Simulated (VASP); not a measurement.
# Li16H5F11 (P1) in VASP: a series of runs

The runs below take Li16H5F11 through single point, relaxation of volume and atoms at fixed shape, with PBEsol.

All numbers are computed with VASP 6.6.1; they aren't measurements. Logs are shortened: lines on timing, memory, paths and dates and some standing lists are left out, and cuts for length are marked.

## (1) The cell of the first run

The typed cell holds 64 atoms: a = 8.017 Å, b = 8.017 Å, c = 8.017 Å, α = 90.00°, β = 90.00°, γ = 90.00°.

## (2) Single point, PBEsol

The input, INCAR:

```
PREC     = Accurate       # precision mode
ENCUT    = 880            # plane-wave cutoff, eV
EDIFF    = 1E-6           # SCF threshold, eV
ISMEAR   = -1             # smearing method
SIGMA    = 0.05           # smearing width, eV
LREAL    = Auto         
LASPH    = True           # aspherical terms in the spheres
NELM     = 120            # most SCF steps
ALGO     = Normal         # electronic algorithm
ISIF     = 2              # what is computed and relaxed
LWAVE    = False          # write WAVECAR
LCHARG   = False          # write CHGCAR
GGA      = PS             # functional
ISYM     = -1           
NBANDS   = 168            # bands
GGA_COMPAT= False
```

The input, KPOINTS:

```
explicit points
1
Reciprocal
  0.25000000   0.25000000   0.25000000 1
```

The input, POSCAR:

```
Li16H5F11
1.0
    8.0173285510      0.0000000000      0.0000000000
    0.0000000000      8.0173285510      0.0000000000
    0.0000000000      0.0000000000      8.0173285510
F H Li
22 10 32
Direct
    0.2492030000      0.0002040000      0.9994400000
    0.2494460000      0.4987940000      0.9991030000
    0.2497980000      0.4997220000      0.5001050000
    0.7502330000      0.9995180000      0.0002250000
    0.7497410000      0.9998150000      0.5002890000
    0.9997130000      0.2496710000      0.0000190000
    0.0000040000      0.2496050000      0.5001090000
    0.9998230000      0.7498970000      0.5005400000
    0.4997140000      0.2498160000      0.4999620000
    0.5001330000      0.7493940000      0.5009920000
    0.9995300000      0.0001920000      0.2498820000
    0.9997600000      0.9995960000      0.7501980000
    0.9996970000      0.4996510000      0.7499480000
    0.4999510000      0.9995910000      0.7504950000
    0.4995850000      0.4995950000      0.7498550000
    0.2490420000      0.2504550000      0.2498750000
    0.2499360000      0.2495780000      0.7497840000
    0.2499330000      0.7495250000      0.7504530000
    0.7501590000      0.2489130000      0.2504400000
    0.7498210000      0.2498690000      0.7501520000
    0.7498260000      0.7513320000      0.2511680000
    0.7497740000      0.7496160000      0.7504640000
    0.2505470000      0.9986730000      0.4980750000
    0.7484810000      0.5005780000      0.0018780000
    0.7496070000      0.4996670000      0.4980380000
    0.0001760000      0.7482080000      0.0021510000
    0.5006080000      0.2503010000      0.0021210000
    0.4995730000      0.7486180000      0.0027150000
    0.9990720000      0.5013740000      0.2491700000
    0.4982650000      0.9991090000      0.2491740000
    0.5002000000      0.5007640000      0.2483180000
    0.2509340000      0.7494280000      0.2490990000
    0.0001660000      0.0004130000      0.0004710000
    0.9992690000      0.9995990000      0.4996330000
    0.0010410000      0.4993120000      0.9991430000
    0.0010430000      0.5000480000      0.5005690000
    0.4989990000      0.9993250000      0.9995720000
    0.5003560000      0.9992730000      0.5010250000
    0.4980500000      0.4997390000      0.9996490000
    0.4984060000      0.5002420000      0.5010280000
    0.2490090000      0.2498960000      0.0006920000
    0.2499750000      0.2507320000      0.4989780000
    0.2498540000      0.7491140000      0.0003400000
    0.2503300000      0.7485750000      0.5000760000
    0.7505120000      0.2491610000      0.0016320000
    0.7498160000      0.2494220000      0.4990790000
    0.7493480000      0.7503420000      0.0017440000
    0.7496620000      0.7506570000      0.4995740000
    0.2492960000      0.0003500000      0.2476510000
    0.2496360000      0.9994410000      0.7516310000
    0.2499700000      0.4991460000      0.2481760000
    0.2499440000      0.4997790000      0.7506550000
    0.7502290000      0.9998890000      0.2490220000
    0.7498240000      0.9997960000      0.7510620000
    0.7494890000      0.5004410000      0.2490150000
    0.7492670000      0.5000570000      0.7513170000
    0.9991090000      0.2494990000      0.2505510000
    0.9995260000      0.2498240000      0.7496070000
    0.9980270000      0.7505410000      0.2517820000
    0.9992410000      0.7494510000      0.7490500000
    0.5003560000      0.2501110000      0.2515540000
    0.5001200000      0.2499400000      0.7489020000
    0.5012470000      0.7495380000      0.2515760000
    0.5003080000      0.7492980000      0.7492140000
```

Potentials or basis: VASP PAW PBE potentials, release 64 (F, H, Li_sv).

On the command line:

```console
cat potpaw_PBE.64/F/POTCAR potpaw_PBE.64/H/POTCAR potpaw_PBE.64/Li_sv/POTCAR > POTCAR
mpirun -np 1 vasp_std > vasp.out
```

OUTCAR:

```text
PREC = Accurate
   ENCUT = 880
   EDIFF = 1E-6
   ISMEAR = -1
   LREAL = Auto
   LASPH = True
   NELM = 120
   ISIF = 2
   GGA = PS
   ISYM = -1

 ion  position               nearest neighbor table
   1  0.249  0.000  0.999-  50 1.99  49 1.99  33 2.00  41 2.00  37 2.00  43 2.01
   2  0.249  0.499  0.999-  35 1.99  52 1.99  39 1.99  41 2.00  51 2.00  43 2.01
   3  0.250  0.500  0.500-  40 1.99  36 1.99  44 2.00  42 2.00  52 2.01  51 2.02
   4  0.750  1.000  0.000-  53 1.99  54 2.00  47 2.00  45 2.00  33 2.00  37 2.01
   5  0.750  1.000  0.500-  48 2.00  38 2.00  34 2.00  46 2.00  54 2.01  53 2.01
   6  1.000  0.250  0.000-  45 2.00  33 2.00  41 2.00  35 2.00  58 2.01  57 2.01
[... 14 lines left out ...]
  21  0.750  0.751  0.251-  59 1.99  48 1.99  53 1.99  63 1.99  47 2.00  55 2.01
  22  0.750  0.750  0.750-  64 2.00  60 2.00  56 2.00  54 2.01  48 2.01  47 2.01
  23  0.251  0.999  0.498-
  24  0.748  0.501  0.002-
  25  0.750  0.500  0.498-
  26  0.000  0.748  0.002-
  27  0.501  0.250  0.002-
  28  0.500  0.749  0.003-
  29  0.999  0.501  0.249-
  30  0.498  0.999  0.249-
  31  0.500  0.501  0.248-
  32  0.251  0.749  0.249-
  33  0.000  0.000  0.000-   1 2.00   6 2.00  11 2.00   4 2.00  12 2.01
  34  0.999  1.000  0.500-   5 2.00   8 2.00  11 2.00   7 2.00  12 2.01
  35  0.001  0.499  0.999-   2 1.99  13 2.00   6 2.00
  36  0.001  0.500  0.501-   3 1.99  13 2.00   8 2.00   7 2.01
  37  0.499  0.999  1.000-  14 2.00   1 2.00   4 2.01
  38  0.500  0.999  0.501-   5 2.00  14 2.00  10 2.00   9 2.01
  39  0.498  0.500  1.000-   2 1.99  15 2.00
  40  0.498  0.500  0.501-   3 1.99  15 1.99  10 2.00   9 2.01
  41  0.249  0.250  0.001-   2 2.00  16 2.00   6 2.00   1 2.00  17 2.01
  42  0.250  0.251  0.499-   3 2.00  16 2.00   9 2.00   7 2.00  17 2.01
  43  0.250  0.749  0.000-  18 2.00   2 2.01   1 2.01
  44  0.250  0.749  0.500-   3 2.00  10 2.00  18 2.01   8 2.01
  45  0.751  0.249  0.002-  19 1.99   6 2.00   4 2.00  20 2.02
  46  0.750  0.249  0.499-  19 1.99   5 2.00   9 2.01   7 2.01  20 2.01
  47  0.749  0.750  0.002-   4 2.00  21 2.00  22 2.01
  48  0.750  0.751  0.500-  21 1.99   5 2.00  10 2.00   8 2.01  22 2.01
  49  0.249  0.000  0.248-   1 1.99  11 2.00  16 2.01
  50  0.250  0.999  0.752-   1 1.99  12 2.00  18 2.00  17 2.01  14 2.01
  51  0.250  0.499  0.248-  16 1.99   2 2.00   3 2.02
  52  0.250  0.500  0.751-   2 1.99  15 2.00  18 2.00  17 2.01  13 2.01   3 2.01
  53  0.750  1.000  0.249-  21 1.99   4 1.99  19 2.00  11 2.00   5 2.01
  54  0.750  1.000  0.751-   4 2.00  14 2.00  12 2.00  20 2.00  22 2.01   5 2.01
  55  0.749  0.500  0.249-  21 2.01  19 2.02
  56  0.749  0.500  0.751-  22 2.00  15 2.00  20 2.01  13 2.01
  57  0.999  0.249  0.251-  19 2.00  11 2.00   7 2.00  16 2.00   6 2.01
  58  1.000  0.250  0.750-   7 2.00  20 2.00  13 2.00  12 2.01  17 2.01   6 2.01
  59  0.998  0.751  0.252-  21 1.99   8 1.99  11 2.00
  60  0.999  0.749  0.749-   8 1.99  22 2.00  13 2.00  12 2.01  18 2.01
  61  0.500  0.250  0.252-   9 1.99  19 2.00  16 2.01
  62  0.500  0.250  0.749-   9 2.00  15 2.00  20 2.00  17 2.01  14 2.01
  63  0.501  0.750  0.252-  21 1.99  10 2.00
  64  0.500  0.749  0.749-  10 1.99  22 2.00  15 2.00  14 2.01  18 2.01

IMPORTANT INFORMATION: All symmetrisations will be switched off!
NOSYMM: (Re-)initialisation of all symmetry stuff for point group C_1.

----------------------------------------------------------------------------------------

                                     Primitive cell

  volume of cell :     515.3343

  direct lattice vectors                    reciprocal lattice vectors
     8.017328551  0.000000000  0.000000000     0.124729827  0.000000000  0.000000000
     0.000000000  8.017328551  0.000000000     0.000000000  0.124729827  0.000000000
     0.000000000  0.000000000  8.017328551     0.000000000  0.000000000  0.124729827

  length of vectors
     8.017328551  8.017328551  8.017328551     0.124729827  0.124729827  0.124729827

  position of ions in fractional coordinates (direct lattice)
     0.249203000  0.000204000  0.999440000
     0.249446000  0.498794000  0.999103000
     0.249798000  0.499722000  0.500105000
     0.750233000  0.999518000  0.000225000
     0.749741000  0.999815000  0.500289000
     0.999713000  0.249671000  0.000019000
[... 56 lines left out ...]
     0.501247000  0.749538000  0.251576000
     0.500308000  0.749298000  0.749214000

  ion indices of the primitive-cell ions
   primitive index   ion index
                 1           1
                 2           2
                 3           3
                 4           4
                 5           5
                 6           6
[... 56 lines left out ...]
                63          63
                64          64

----------------------------------------------------------------------------------------

 KPOINTS: explicit points

Read explicit list of k-points.

 Found      1 k-points:

 Following reciprocal coordinates:
            Coordinates               Weight
  0.250000  0.250000  0.250000      1.000000
   k-points           NKPTS =      1   k-points in BZ     NKDIM =      1   number of bands    NBANDS=    168
   number of dos      NEDOS =    301   number of ions     NIONS =     64
   total plane-waves  NPLWV = 512000
   dimension x,y,z NGX =    80 NGY =   80 NGZ =   80
   dimension x,y,z NGXF=   160 NGYF=  160 NGZF=  160
   ions per type =              22  10  32
   NGX,Y,Z   is equivalent  to a cutoff of  16.59, 16.59, 16.59 a.u.
   NGXF,Y,Z  is equivalent  to a cutoff of  33.18, 33.18, 33.18 a.u.
 SYSTEM =  unknown system
   PREC   = accura    normal or accurate (medium, high low for compatibility)
   ISTART =      0    job   : 0-new  1-cont  2-samecut
   ICHARG =      2    charge: 1-file 2-atom 10-const
   ISPIN  =      1    spin polarized calculation?
   LNONCOLLINEAR =      F non collinear calculations
   LSORBIT =      F    spin-orbit coupling
   LASPH  =      T    aspherical Exc in radial PAW
   ENCUT  =  880.0 eV  64.68 Ry    8.04 a.u.  19.39 19.39 19.39*2*pi/ulx,y,z
   NELM   =    120;   NELMIN=  2; NELMDL= -5     # of ELM steps
   EDIFF  = 0.1E-05   stopping-criterion for ELM
   LREAL  =      T    real-space projection
   EDIFFG = 0.1E-04   stopping-criterion for IOM
   NSW    =      0    number of steps for IOM
   IBRION =     -1    ionic relax: 0-MD 1-quasi-New 2-CG
   NFREE  =      0    steps in history (QN), initial steepest desc. (CG)
   ISIF   =      2    stress and relaxation
   ISYM   =     -1    0-nonsym 1-usesym 2-fastsym
   POTIM  = 0.5000    time-step for ionic-motion
   TEBEG  =    0.0;   TEEND  =   0.0 temperature during run
   PSTRESS=    0.0 pullay stress
   NELECT =     260.0000    total number of electrons
   NUPDOWN=      -1.0000    fix difference up-down
   EMIN   =  10.00;   EMAX   =-10.00  energy-range for DOS
   EFERMI =   0.00;   METHOD = LEGACY
   ISMEAR =    -1;   SIGMA  =   0.05  broadening in eV -4-tet -1-fermi 0-gaus
   EFERMI_NEDOS =   21; number of points for ismear=-14 and -15
   IALGO  =     38    algorithm
   IMIX   =      4    mixing-type and parameters
     AMIX     =   0.40;   BMIX     =  1.00
     AMIX_MAG =   1.60;   BMIX_MAG =  1.00
  volume/ion in A,a.u.               =       8.05        54.34
  Fermi-wavevector in a.u.,A,eV,Ry     =   1.303276  2.462834 23.109867  1.698527
  Thomas-Fermi vector in A             =   2.434288
   LORBIT       =      0    0 simple, 1 ext, 2 COOP (PROOUT), +10 PAW based schemes
   GGA     = PS    functional components
   LHFCALC =     F    Hartree Fock is set to
   AEXX    =    0.0000 exact exchange contribution
   IVDW    =     0    specifies the selected vdW correction
   LEPSILON=     F    determine dielectric tensor
   LRPA    =     F    only Hartree local field effects (RPA)
 non-spin polarized calculation
  energy-cutoff  :      880.00
  volume of cell :      515.33
 maximum number of plane-waves:     30532
 NGX is ok and might be reduce to    80

 number of electron     260.0000187 magnetization

 Free energy of the ion-electron system (eV)
  ---------------------------------------------------
  ext. energy  EPLUGINS =         0.00000000
  ---------------------------------------------------
  free energy    TOTEN  =      -277.09201618 eV

  energy without entropy =     -277.09201618  energy(sigma->0) =     -277.09201618

 E-fermi :   2.3747     XC(G=0):  -9.7514

 val. band max:        1.0322586064   @ k =   0.2500   0.2500   0.2500
 cond. band min:       6.9910374043   @ k =   0.2500   0.2500   0.2500
 fundamental gap:      5.9587787979
 Fermi energy:         2.3746654935

 k-point     1 :       0.2500    0.2500    0.2500
  band No.  band energies     occupation
      1     -41.9876      2.00000
      2     -41.9795      2.00000
      3     -41.9618      2.00000
      4     -41.9551      2.00000
      5     -41.9492      2.00000
      6     -41.9478      2.00000
[... 134 lines left out ...]
    141       8.5681      0.00000
    142       8.7079      0.00000
 [bands above 142 left out]

------------------------ aborting loop because EDIFF is reached ----------------------------------------

  FORCE on cell =-STRESS in cart. coord.  units (eV):
  Direction    XX          YY          ZZ          XY          YZ          ZX
  --------------------------------------------------------------------------------------
  -------------------------------------------------------------------------------------
  Total        0.4525238      0.4686476      0.2031111     -0.2011574     -0.0086226     -0.0146387
  in kB        1.4068993      1.4570282      0.6314736     -0.6253997     -0.0268076     -0.0455117
  external PRESSURE =       1.1651337 kB  Pullay stress =       0.0000000 kB

 VOLUME and BASIS-vectors are now :
 -----------------------------------------------------------------------------
  energy-cutoff  :      880.00
  volume of cell :      515.33
      direct lattice vectors                 reciprocal lattice vectors
     8.017328551  0.000000000  0.000000000     0.124729827  0.000000000  0.000000000
     0.000000000  8.017328551  0.000000000     0.000000000  0.124729827  0.000000000
     0.000000000  0.000000000  8.017328551     0.000000000  0.000000000  0.124729827

 POSITION                                       TOTAL-FORCE (eV/Angst)
 -----------------------------------------------------------------------------------
      1.99794      0.00164      8.01284         0.003136     -0.005306      0.006246
      1.99989      3.99900      8.01014         0.000345      0.000976      0.004219
      2.00271      4.00644      4.00951        -0.001323     -0.001072     -0.004955
      6.01486      8.01346      0.00180        -0.007710     -0.009415      0.002381
      6.01092      8.01585      4.01098        -0.013194     -0.004577     -0.000685
      8.01503      2.00169      0.00015        -0.012253     -0.001559      0.007789
[... 56 lines left out ...]
      4.01866      6.00929      2.01697        -0.025778      0.004755     -0.016826
      4.01113      6.00737      6.00669        -0.010893      0.022111      0.024525
 -----------------------------------------------------------------------------------
    total drift:                                0.108688      0.120453     -0.012144

  FREE ENERGIE OF THE ION-ELECTRON SYSTEM (eV)
  ---------------------------------------------------
  free  energy   TOTEN  =      -277.0920161794 eV

  energy  without entropy=     -277.0920161794  energy(sigma->0) =     -277.09201618
```

Wall time 4.5 min (1 thread of AMD EPYC 9R45 (Zen 5), shared host); peak memory 0.96 GiB.

What came out:

```yaml
Free_energy: -277.0920 eV
Pressure: 0.1 GPa
Largest_force: 0.048 eV/Å
Band_gap_on_the_k_mesh: 5.96 eV
```

Forces on the atoms (eV/Å):
```
F    0.003 -0.005  0.006
F    0.000  0.001  0.004
F   -0.001 -0.001 -0.005
F   -0.008 -0.009  0.002
F   -0.013 -0.005 -0.001
F   -0.012 -0.002  0.008
F   -0.004 -0.001 -0.011
F   -0.006 -0.007  0.000
F   -0.003  0.002 -0.009
F    0.001 -0.004 -0.002
F   -0.006 -0.004  0.000
F   -0.004 -0.014  0.003
F   -0.017  0.000 -0.001
F   -0.007 -0.011  0.013
F   -0.002 -0.003  0.002
F    0.000  0.006 -0.002
F    0.005 -0.007  0.003
F    0.000 -0.007  0.009
F   -0.007 -0.001 -0.003
F   -0.014  0.008  0.007
F   -0.006 -0.007 -0.005
F   -0.007 -0.012  0.003
H    0.001 -0.002 -0.003
H    0.001 -0.002 -0.003
H    0.000  0.004 -0.002
H   -0.010 -0.006  0.000
H   -0.006  0.000  0.002
H    0.001  0.002  0.002
H   -0.005  0.002  0.001
H   -0.002 -0.003 -0.003
H   -0.002  0.001 -0.002
H   -0.003 -0.002  0.003
Li  -0.010 -0.021 -0.027
Li   0.037  0.018  0.025
Li  -0.021  0.009  0.022
Li  -0.034 -0.003 -0.010
Li   0.028  0.017  0.011
Li  -0.014  0.015 -0.028
Li   0.025 -0.001  0.004
Li   0.030 -0.016 -0.021
Li   0.025 -0.003 -0.022
Li  -0.005 -0.026  0.032
Li   0.007  0.039 -0.015
Li  -0.008  0.036 -0.005
Li  -0.014  0.008 -0.032
Li   0.005  0.011  0.034
Li   0.008 -0.004 -0.022
Li   0.017 -0.038  0.021
Li   0.008 -0.002  0.018
Li   0.005  0.006 -0.028
Li  -0.004  0.014  0.021
Li  -0.004  0.002 -0.030
Li  -0.012  0.002  0.046
Li   0.006  0.002 -0.041
Li   0.012 -0.015  0.036
Li   0.014 -0.004 -0.025
Li   0.028  0.011 -0.014
Li   0.019  0.002  0.016
Li   0.012 -0.008 -0.007
Li   0.016  0.016  0.017
Li  -0.001 -0.006 -0.035
Li  -0.006  0.000  0.032
Li  -0.026  0.005 -0.017
Li  -0.011  0.022  0.025
```

Levels at points of the mesh, in eV from the valence-band top:
```csv
k point,band 126,band 127,band 128,band 129,band 130,band 131,band 132,band 133,band 134,band 135
"(0.25, 0.25, 0.25)",-0.73,-0.60,-0.33,-0.06,0.00,5.96,6.15,6.29,6.36,6.55
```

Caveat: the PAW data sets were made with another functional, which shifts forces and pressure a little; a shifted mesh leaves out Γ, where band edges can lie. A k mesh can miss the band edges.

(Part 1 of 2 ends here.)
